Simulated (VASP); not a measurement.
Set up this calculation in VASP 6.6.1, as the native input.

```yaml
Task: single point
Functional: PBE
Potentials_or_basis: VASP PAW PBE potentials, release 64 (Si, N, Ga_d)
Cutoff: 520 eV
k_mesh: 1 × 1 × 1
Occupations: fermi-dirac, width 0.01 eV
Spin: no spin polarisation
Dipole_correction: no
Further_INCAR_settings: ALGO = Normal; EDIFF = 1e-06; NBANDS = 85
```

The structure of GaSi11N15 (a cell with a defect) (vacancy hop of N beside Ga) lies in POSCAR:

```
GaSi11N15
1.0
    7.6633883300      0.0000000000      0.0000000000
   -3.8316941700      6.6366889800      0.0000000000
    0.0000000000      0.0000000000      5.8522780000
Si N Ga
11 15 1
Direct
    0.2279113663      0.8180783576      0.3722727741
    0.4006158285      0.2305528983      0.1244684185
    0.8219884889      0.5960777264      0.1244902800
    0.1731515565      0.4018843896      0.3722577964
    0.5967905752      0.7721353572      0.3754341973
    0.7668058730      0.1788064606      0.1244745975
    0.2278910464      0.8180295955      0.8767525979
    0.8212305200      0.5902847119      0.6244801567
    0.1731393433      0.4018468044      0.8766825543
    0.5967988536      0.7721367533      0.8735248229
    0.7786706228      0.1773855964      0.6244710980
    0.3338677902      0.6660599304      0.3794306850
    0.6618606369      0.3357972406      0.1244768924
    0.9662091110      0.6744695190      0.3770748063
    0.3059267169      0.9671864003      0.1244866431
    0.6714385432      0.7077073842      0.1244803518
    0.3158013958      0.2892687303      0.3626631059
    0.0272270174      0.3436864024      0.1244730425
    0.7038862091      0.0341521675      0.3745178301
    0.3338634927      0.6660338435      0.8695449646
    0.9662007726      0.6744555298      0.8718960084
    0.6823899835      1.3341078064      0.6244740522
    0.6696434206      0.7026198619      0.6244792039
    0.3157303924      0.2891644375      0.8862560739
    0.0387855733      0.3267959194      0.6244660430
    0.7038989741      0.0341543064      0.8744300207
    0.3978391772      0.2104778871      0.6244497397
```

The input as run:

INCAR

```
ALGO = Normal
EDIFF = 1E-6
ENCUT = 520
GGA = PE
GGA_COMPAT = False
ISIF = 2
ISMEAR = -1
LASPH = True
LCHARG = False
LREAL = False
LWAVE = False
NBANDS = 85
NELM = 120
PREC = Accurate
SIGMA = 0.01
```

KPOINTS

```
k-points
0
Gamma
  1 1 1
```

Potentials or basis: VASP PAW PBE potentials, release 64 (Si, N, Ga_d).

The run is started by

```bash
$ cat potpaw_PBE.64/Si/POTCAR potpaw_PBE.64/N/POTCAR potpaw_PBE.64/Ga_d/POTCAR > POTCAR
$ mpirun -np 1 vasp_gam > vasp.out
```

It gave:

| Quantity | Value |
| --- | --- |
| Pressure | 2.8 GPa |
| Largest force | 0.028 eV/Å |
| Band gap on the k mesh | 2.86 eV |

Caveat: the k points lie up to 1.07 Å⁻¹ apart.

Wall time 48 s on 1 thread of Intel(R) Xeon(R) Platinum 8375C CPU @ 2.90GHz (Ice Lake) (shared host), peak memory 0.42 GiB.
